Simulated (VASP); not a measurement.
# BN (Cm) in VASP: a series of runs

Aim: see how the results for BN move with the level of theory and the settings. Levels: PBE+D3(BJ), RPBE+D3(BJ). Tasks: single point, relaxation of cell and atoms.

Everything below comes from runs of VASP 6.6.1. Logs are shortened: lines on timing, memory, paths and dates and some standing lists are left out, and cuts for length are marked.

## (1) The cell of the first run

The typed cell holds 2 atoms: a = 2.501 Å, b = 2.501 Å, c = 3.449 Å, α = 90.02°, β = 111.24°, γ = 120.00°.

## (2) Single point, PBE+D3(BJ)

INCAR

```
PREC = Accurate ; ENCUT = 520
EDIFF = 1E-6 ; ISMEAR = 0
SIGMA = 0.01 ; LREAL = False
LASPH = True ; NELM = 60
ALGO = Normal ; ISIF = 2
LWAVE = False ; LCHARG = False
GGA = PE ; IVDW = 12
NBANDS = 11
```

KPOINTS

```
regular mesh
0
Gamma
  12 12 12
```

POSCAR

```
BN
1.0
    2.4902264169      0.0022634038     -0.2362181539
   -1.2358622829      2.1619168260      0.2362028821
   -0.9516255296     -0.8940193700      3.1918332104
B N
1 1
Direct
    0.9912911389      0.9915497733     -0.0057730878
    0.6568578611      0.3243342267      0.9925780878
```

Potentials or basis: VASP PAW PBE potentials, release 64 (B, N).

Command:

```sh
> cat potpaw_PBE.64/B/POTCAR potpaw_PBE.64/N/POTCAR > POTCAR
> mpirun -np 1 vasp_std > vasp.out
```

OUTCAR:

```text
PREC = Accurate
   ENCUT = 520
   EDIFF = 1E-6
   ISMEAR = 0
   LREAL = False
   LASPH = True
   NELM = 60
   ISIF = 2
   GGA = PE
   IVDW = 12
 IVDW          = 12

 ion  position               nearest neighbor table
   1  0.991  0.992  0.994-   2 1.44   2 1.44   2 1.44
   2  0.657  0.324  0.993-   1 1.44   1 1.44   1 1.44

  LATTYP: Found a base centered monoclinic cell.
 ALAT       =     4.3325536971
 B/A-ratio  =     0.5773548029
 C/A-ratio  =     0.7961526508
 COS(beta)  =    -0.4190512347

  Lattice vectors:

 A1 = (  -1.2358622829,   2.1619168260,   0.2362028821)
 A2 = (  -2.4902264169,  -0.0022634038,   0.2362181539)
 A3 = (   1.5386008873,  -0.8917559662,   2.9556150565)

Analysis of symmetry for initial positions (statically):
=====================================================================
 Subroutine PRICEL returns:
 Original cell was already a primitive cell.

 Routine SETGRP: Setting up the symmetry group for a
 base centered monoclinic supercell.

 Subroutine GETGRP returns: Found  2 space group operations
 (whereof  1 operations were pure point group operations)
 out of a pool of  4 trial point group operations.

The static configuration has the point symmetry C_1 .
 The point group associated with its full space group is C_1h.

Analysis of symmetry for dynamics (positions and initial velocities):
=====================================================================
 Subroutine PRICEL returns:
 Original cell was already a primitive cell.

 Routine SETGRP: Setting up the symmetry group for a
 base centered monoclinic supercell.

 Subroutine GETGRP returns: Found  2 space group operations
 (whereof  1 operations were pure point group operations)
 out of a pool of  4 trial point group operations.

The dynamic configuration has the point symmetry C_1 .
 The point group associated with its full space group is C_1h.

 Subroutine INISYM returns: Found  2 space group operations
 (whereof  1 operations are pure point group operations),
 and found     1 'primitive' translations

----------------------------------------------------------------------------------------

                                     Primitive cell

  volume of cell :      16.9711

  direct lattice vectors                    reciprocal lattice vectors
     2.490226417  0.002263404 -0.236218154     0.419045610  0.219190183  0.186330153
    -1.235862283  2.161916826  0.236202882     0.012018059  0.455103954  0.131055859
    -0.951625530 -0.894019370  3.191833210     0.030122965 -0.017457104  0.317390893

  length of vectors
     2.501405954  2.501405954  3.448573767     0.508293701  0.473750652  0.319294727

  position of ions in fractional coordinates (direct lattice)
     0.991291139  0.991549773  0.994226912
     0.656857861  0.324334227  0.992578088

  ion indices of the primitive-cell ions
   primitive index   ion index
                 1           1
                 2           2

----------------------------------------------------------------------------------------

 KPOINTS: regular mesh

Automatic generation of k-mesh.
 Grid dimensions read from file:
 generate k-points for:   12   12   12

 Generating k-lattice:

  Cartesian coordinates                     Fractional coordinates (reciprocal lattice)
     0.034920468  0.018265849  0.015527513     0.083333333  0.000000000  0.000000000
     0.001001505  0.037925329  0.010921322     0.000000000  0.083333333 -0.000000000
     0.002510247 -0.001454759  0.026449241     0.000000000  0.000000000  0.083333333

  Length of vectors
     0.042357808  0.039479221  0.026607894

  Shift w.r.t. Gamma in fractional coordinates (k-lattice)
     0.000000000  0.000000000  0.000000000

 Subroutine IBZKPT returns following result:
 ===========================================

 Found    476 irreducible k-points:

 Following reciprocal coordinates:
            Coordinates               Weight
  0.000000  0.000000  0.000000      1.000000
  0.083333  0.000000  0.000000      4.000000
  0.166667  0.000000 -0.000000      4.000000
  0.250000  0.000000 -0.000000      4.000000
  0.333333  0.000000 -0.000000      4.000000
  0.416667  0.000000  0.000000      4.000000
[... 16 lines left out ...]
  0.250000  0.166667 -0.000000      4.000000
  0.333333  0.166667  0.000000      4.000000
 [... further k-points ...]
   k-points           NKPTS =    476   k-points in BZ     NKDIM =    476   number of bands    NBANDS=     11
   number of dos      NEDOS =    301   number of ions     NIONS =      2
   total plane-waves  NPLWV =  11200
   dimension x,y,z NGX =    20 NGY =   20 NGZ =   28
   dimension x,y,z NGXF=    40 NGYF=   40 NGZF=   56
   ions per type =               1   1
   NGX,Y,Z   is equivalent  to a cutoff of  13.29, 13.29, 13.50 a.u.
   NGXF,Y,Z  is equivalent  to a cutoff of  26.58, 26.58, 27.00 a.u.
 SYSTEM =  unknown system
   PREC   = accura    normal or accurate (medium, high low for compatibility)
   ISTART =      0    job   : 0-new  1-cont  2-samecut
   ICHARG =      2    charge: 1-file 2-atom 10-const
   ISPIN  =      1    spin polarized calculation?
   LNONCOLLINEAR =      F non collinear calculations
   LSORBIT =      F    spin-orbit coupling
   LASPH  =      T    aspherical Exc in radial PAW
   ENCUT  =  520.0 eV  38.22 Ry    6.18 a.u.   4.65  4.65  6.41*2*pi/ulx,y,z
   NELM   =     60;   NELMIN=  2; NELMDL= -5     # of ELM steps
   EDIFF  = 0.1E-05   stopping-criterion for ELM
   LREAL  =      F    real-space projection
   EDIFFG = 0.1E-04   stopping-criterion for IOM
   NSW    =      0    number of steps for IOM
   IBRION =     -1    ionic relax: 0-MD 1-quasi-New 2-CG
   NFREE  =      0    steps in history (QN), initial steepest desc. (CG)
   ISIF   =      2    stress and relaxation
   ISYM   =      2    0-nonsym 1-usesym 2-fastsym
   POTIM  = 0.5000    time-step for ionic-motion
   TEBEG  =    0.0;   TEEND  =   0.0 temperature during run
   PSTRESS=    0.0 pullay stress
   NELECT =       8.0000    total number of electrons
   NUPDOWN=      -1.0000    fix difference up-down
   EMIN   =  10.00;   EMAX   =-10.00  energy-range for DOS
   EFERMI =   0.00;   METHOD = LEGACY
   ISMEAR =     0;   SIGMA  =   0.01  broadening in eV -4-tet -1-fermi 0-gaus
   EFERMI_NEDOS =   21; number of points for ismear=-14 and -15
   IALGO  =     38    algorithm
   IMIX   =      4    mixing-type and parameters
     AMIX     =   0.40;   BMIX     =  1.00
     AMIX_MAG =   1.60;   BMIX_MAG =  1.00
  volume/ion in A,a.u.               =       8.49        57.26
  Fermi-wavevector in a.u.,A,eV,Ry     =   1.274095  2.407691 22.086586  1.623318
  Thomas-Fermi vector in A             =   2.406882
   LORBIT       =      0    0 simple, 1 ext, 2 COOP (PROOUT), +10 PAW based schemes
   GGA     = PE    functional components
   LHFCALC =     F    Hartree Fock is set to
   AEXX    =    0.0000 exact exchange contribution
   IVDW    =    12    specifies the selected vdW correction
   LEPSILON=     F    determine dielectric tensor
   LRPA    =     F    only Hartree local field effects (RPA)
 non-spin polarized calculation
 Gauss-broadening in eV      SIGMA  =   0.01
  energy-cutoff  :      520.00
  volume of cell :       16.97
 maximum number of plane-waves:       468
   NGX =  9   NGY =  9   NGZ = 13

 number of electron       8.0000000 magnetization

 Free energy of the ion-electron system (eV)
  ---------------------------------------------------
  ext. energy  EPLUGINS =         0.00000000
  ---------------------------------------------------
  free energy    TOTEN  =       -17.55030984 eV

  energy without entropy =      -17.55030984  energy(sigma->0) =      -17.55030984

 E-fermi :   2.8367     XC(G=0): -10.4748

 val. band max:        2.7875058508   @ k =   0.3333   0.4167  -0.0000
 cond. band min:       6.8678949168   @ k =   0.5000   0.5000   0.5000
 fundamental gap:      4.0803890660
 Fermi energy:         2.8367426765

 k-point     1 :       0.0000    0.0000    0.0000
  band No.  band energies     occupation
      1     -15.1273      2.00000
      2      -0.9698      2.00000
      3       1.4808      2.00000
      4       1.4808      2.00000
      5       8.4167      0.00000
      6      14.4650      0.00000
      7      14.4654      0.00000
      8      16.0174      0.00000
      9      17.9243      0.00000
     10      28.8649      0.00000
     11      31.5412      0.00000

 k-point     2 :       0.0833    0.0000    0.0000
  band No.  band energies     occupation
      1     -14.9778      2.00000
      2      -0.9175      2.00000
      3       0.9208      2.00000
      4       1.2148      2.00000
      5       8.8365      0.00000
      6      14.3763      0.00000
      7      15.0559      0.00000
      8      15.5470      0.00000
      9      18.3611      0.00000
     10      28.7897      0.00000
     11      29.2718      0.00000

 k-point     3 :       0.1667    0.0000   -0.0000
  band No.  band energies     occupation
      1     -14.5392      2.00000
      2      -0.7782      2.00000
      3      -0.4225      2.00000
      4       0.5677      2.00000
      5       9.8811      0.00000
      6      13.8521      0.00000
      7      14.6164      0.00000
      8      16.6559      0.00000
      9      19.4316      0.00000
     10      25.8204      0.00000
     11      29.6092      0.00000
[... 267 lines left out ...]
 k-point    23 :       0.2500    0.1667   -0.0000
  band No.  band energies     occupation
      1     -12.6569      2.00000
      2      -4.0498      2.00000
      3      -2.0303      2.00000
      4       0.7716      2.00000
      5       9.3272      0.00000
      6      14.0328      0.00000
      7      15.8400      0.00000
      8      19.1217      0.00000
      9      20.7232      0.00000
     10      24.1276      0.00000
     11      27.4780      0.00000

 k-point    24 :       0.3333    0.1667    0.0000
  band No.  band energies     occupation
      1     -11.8692      2.00000
      2      -5.2097      2.00000
      3      -2.5886      2.00000
      4       1.4775      2.00000
      5       7.7902      0.00000
      6      14.4954      0.00000
      7      16.5654      0.00000
      8      20.0310      0.00000
      9      21.6881      0.00000
     10      24.7222      0.00000
     11      27.3358      0.00000

 [... further k-points ...]

------------------------ aborting loop because EDIFF is reached ----------------------------------------

 Edisp (eV)   -0.30366

 E8    (eV) :    -0.0896

  FORCE on cell =-STRESS in cart. coord.  units (eV):
  Direction    XX          YY          ZZ          XY          YZ          ZX
  --------------------------------------------------------------------------------------
  -------------------------------------------------------------------------------------
  Total       0.23240     0.23262     0.19733     0.00019     0.00213    -0.00367
  in kB      21.94037    21.96101    18.62912     0.01801     0.20115    -0.34681
  external pressure =       20.84 kB  Pullay stress =        0.00 kB

 VOLUME and BASIS-vectors are now :
 -----------------------------------------------------------------------------
  energy-cutoff  :      520.00
  volume of cell :       16.97
      direct lattice vectors                 reciprocal lattice vectors
     2.490226417  0.002263404 -0.236218154     0.419045610  0.219190183  0.186330153
    -1.235862283  2.161916826  0.236202882     0.012018059  0.455103954  0.131055859
    -0.951625530 -0.894019370  3.191833210     0.030122965 -0.017457104  0.317390893

 POSITION                                       TOTAL-FORCE (eV/Angst)
 -----------------------------------------------------------------------------------
      0.29699      1.25703      3.17345         0.000006     -0.000004      0.000371
      0.29033     -0.18471      3.08959        -0.000006      0.000004     -0.000371
 -----------------------------------------------------------------------------------
    total drift:                               -0.000023      0.000015      0.000002

  FREE ENERGIE OF THE ION-ELECTRON SYSTEM (eV)
  ---------------------------------------------------
  free  energy   TOTEN  =       -17.8539658517 eV

  energy  without entropy=      -17.8539658517  energy(sigma->0) =      -17.85396585
```

Run time: 2 min. Hardware: 1 thread of Intel Xeon Platinum 8259CL at 2.50GHz (Skylake/Cascade Lake), shared host; peak memory 0.2 GiB.

What came out:

```yaml
Free_energy: -17.8540 eV
Pressure: 2.1 GPa
Band_gap_on_the_k_mesh: 4.08 eV (least direct gap 4.73 eV)
Dispersion_energy_per_atom: -0.152 eV
```

Levels at points of the mesh, in eV from the valence-band top:
```
           k point  band 2  band 3  band 4  band 5  band 6  band 7
(0.00, 0.00, 0.00)   -3.76   -1.31   -1.31    5.63   11.68   11.68
(0.50, 0.00, 0.00)   -8.81   -4.19   -1.35    4.08    9.82   14.81
(0.00, 0.50, 0.00)   -9.02   -4.08   -0.50    5.37   10.06   13.44
(0.50, 0.50, 0.00)   -9.02   -4.08   -0.49    5.37   10.06   13.43
(0.00, 0.00, 0.50)   -6.52   -1.34   -1.34   10.89   11.55   11.55
(0.50, 0.50, 0.50)   -8.81   -4.19   -1.35    4.08    9.82   14.81
```

A k mesh can miss the band edges.

## (3) Single point, RPBE+D3(BJ)

INCAR

```
  PREC = Accurate
  ENCUT = 520
  EDIFF = 1E-6
  ISMEAR = 0
  SIGMA = 0.01
  LREAL = False
  LASPH = True
  NELM = 60
  ALGO = Normal
  ISIF = 2
  LWAVE = False
  LCHARG = False
  GGA = RP
  IVDW = 12
  NBANDS = 11
```

KPOINTS is that of step 2.

POSCAR is that of step 2.

Potentials or basis: VASP PAW PBE potentials, release 64 (B, N).

Command:

```sh
> cat potpaw_PBE.64/B/POTCAR potpaw_PBE.64/N/POTCAR > POTCAR
> mpirun -np 1 vasp_std > vasp.out
```

Run time: 2.1 min. Hardware: 1 thread of Intel Xeon Platinum 8259CL at 2.50GHz (Skylake/Cascade Lake), shared host; peak memory 0.21 GiB.

It converged, with:

```yaml
Free_energy: -17.6949 eV
Pressure: 0.0 GPa
Band_gap_on_the_k_mesh: 4.19 eV (least direct gap 4.79 eV)
Dispersion_energy_per_atom: -0.448 eV
```

Stress tensor (GPa, compression positive):
```
 0.48  0.01 -0.14
 0.01  0.48  0.08
-0.14  0.08 -0.97
```

Levels at points of the mesh, in eV from the valence-band top:
| k point | band 1 | band 2 | band 3 | band 4 | band 5 | band 6 | band 7 | band 8 | band 9 |
| --- | --- | --- | --- | --- | --- | --- | --- | --- | --- |
| (0.00, 0.00, 0.00) | -17.98 | -3.76 | -1.29 | -1.29 | 5.85 | 11.72 | 11.72 | 13.33 | 15.15 |
| (0.50, 0.00, 0.00) | -14.61 | -8.82 | -4.17 | -1.33 | 4.19 | 9.84 | 15.04 | 18.92 | 21.64 |
| (0.00, 0.50, 0.00) | -14.73 | -9.03 | -4.06 | -0.49 | 5.45 | 10.08 | 13.67 | 16.03 | 20.85 |
| (0.50, 0.50, 0.00) | -14.73 | -9.03 | -4.06 | -0.49 | 5.45 | 10.08 | 13.67 | 16.03 | 20.85 |
| (0.00, 0.00, 0.50) | -17.54 | -6.45 | -1.32 | -1.32 | 11.06 | 11.60 | 11.60 | 12.61 | 17.89 |
| (0.50, 0.50, 0.50) | -14.61 | -8.82 | -4.17 | -1.33 | 4.19 | 9.84 | 15.05 | 18.93 | 21.64 |

Caveat: the PAW data sets were made with another functional, which shifts forces and pressure a little. A k mesh can miss the band edges.

## (4) Relaxation of cell and atoms, PBE+D3(BJ), target pressure 2 GPa, at which the enthalpy is minimised

This run uses another cell than the first one, of 8.96 Å³/atom.

INCAR

```
PREC = Accurate
ENCUT = 600
EDIFF = 1E-6
ISMEAR = 0
SIGMA = 0.01
LREAL = False
LASPH = True
NELM = 60
ALGO = Normal
ISIF = 3
LWAVE = False
LCHARG = False
GGA = PE
IVDW = 12
IBRION = 2
NSW = 80
EDIFFG = -0.001
PSTRESS = 20.0
```

KPOINTS

```
Automatic mesh
0
Gamma
  12 12 12
```

POSCAR

```
BN
1.0
    2.4950430224      0.0021921667     -0.2351082320
   -1.2383183138      2.1660608110      0.2350929314
   -0.9368797319     -0.9052854162      3.3513133621
B N
1 1
Direct
    0.9910387841      0.9914237065     -0.0061515094
    0.6571102159      0.3244602935      0.9929565094
```

Command:

```sh
> cat potpaw_PBE.64/B/POTCAR potpaw_PBE.64/N/POTCAR > POTCAR
> mpirun -np 1 vasp_std > vasp.out
```

Wall time 10 min (1 thread of Intel Xeon Platinum 8259CL at 2.50GHz (Skylake/Cascade Lake), shared host); peak memory 0.21 GiB.

The run converged. Its results:

- Free energy: -17.8580 eV
- Relaxed volume: 8.44 Å³/atom
- Relaxed cell: a = 2.501 Å, b = 2.501 Å, c = 3.432 Å, α = 90.06°, β = 111.31°, γ = 120.00°
- Space group after relaxing (to 0.1 Å): R3m (No. 160)
- Energy change on relaxing (the run minimises the enthalpy): +2.4 meV/atom
- Ionic steps: 16
- Pressure after relaxing: 2.0 GPa
- Band gap on the k mesh: 4.06 eV (least direct gap 4.73 eV)
- Dispersion energy per atom: -0.153 eV

The path:
```csv
step,energy change (eV),largest force (eV/Å),pressure (GPa),volume (Å³)
1,0.0000,0.0003,-0.10,17.91
2,0.0035,0.0018,4.02,17.61
3,0.0010,0.0010,2.08,17.75
4,0.0009,0.0040,2.09,17.60
5,0.0023,0.0156,2.20,17.16
6,0.0162,0.0547,2.81,16.29
7,0.0046,0.0249,2.32,16.90
8,0.0052,0.0268,2.36,16.86
9,0.0044,0.0348,0.45,16.95
10,0.0049,0.0139,1.92,16.88
11,0.0049,0.0197,2.09,16.87
12,0.0049,0.0027,1.99,16.88
13,0.0049,0.0028,1.99,16.88
14,0.0049,0.0122,2.00,16.87
15,0.0049,0.0017,2.01,16.88
16,0.0049,0.0006,2.00,16.88
```

Final structure:
```yaml
crystal:
  lattice:
    - [2.49022, 0.00223, -0.23525]
    - [-1.23589, 2.16189, 0.23524]
    - [-0.95198, -0.89377, 3.17405]
  atoms:
    - { symbol: B, position: [0.99134, 0.99158, 0.99430] }
    - { symbol: N, position: [0.65681, 0.32431, 0.99251] }
```

Levels at points of the mesh, in eV from the valence-band top:
| k point | band 2 | band 3 | band 4 | band 5 | band 6 | band 7 |
| --- | --- | --- | --- | --- | --- | --- |
| (0.00, 0.00, 0.00) | -3.73 | -1.31 | -1.31 | 5.67 | 11.67 | 11.67 |
| (0.50, 0.00, 0.00) | -8.82 | -4.20 | -1.37 | 4.07 | 9.81 | 14.85 |
| (0.00, 0.50, 0.00) | -9.03 | -4.08 | -0.49 | 5.37 | 10.07 | 13.46 |
| (0.50, 0.50, 0.00) | -9.03 | -4.08 | -0.49 | 5.38 | 10.07 | 13.45 |
| (0.00, 0.00, 0.50) | -6.56 | -1.35 | -1.35 | 10.94 | 11.54 | 11.54 |
| (0.50, 0.50, 0.50) | -8.81 | -4.20 | -1.38 | 4.06 | 9.81 | 14.86 |

Caveat: the cell is relaxed towards a set pressure, so the run minimises the enthalpy, not the energy. A k mesh can miss the band edges.

## (5) The runs side by side

| task | level | cell | cutoff (eV) | gap on the mesh (eV) | pressure (GPa) |
| --- | --- | --- | --- | --- | --- |
| single point | PBE+D3(BJ) | a = 2.501, b = 2.501, c = 3.449 Å, angles 90.0, 111.2, 120.0°, 2 atoms, atomic positions A | 520 | 4.08 | 2.1 |
| single point | RPBE+D3(BJ) | a = 2.501, b = 2.501, c = 3.449 Å, angles 90.0, 111.2, 120.0°, 2 atoms, atomic positions A | 520 | 4.19 | 0.0 |
| relaxation of cell and atoms | PBE+D3(BJ) | relaxed to 2 GPa from a = 2.506, b = 2.506, c = 3.596 Å, angles 90.1, 110.3, 120.0°, 2 atoms, atomic positions B | 600 | 4.06 | 2.0 |

Alike in all rows: potentials or basis VASP PAW PBE potentials, release 64 (B, N); no spin polarisation; k mesh 12 × 12 × 12; smearing gaussian 0.01 eV.

Caveats: the PAW data sets were made with another functional, which shifts forces and pressure a little (at least some runs); the cell is relaxed towards a set pressure, so the run minimises the enthalpy, not the energy (at least some runs).

Total energies depend on the potentials used, so only differences within one code and one set of settings carry meaning.
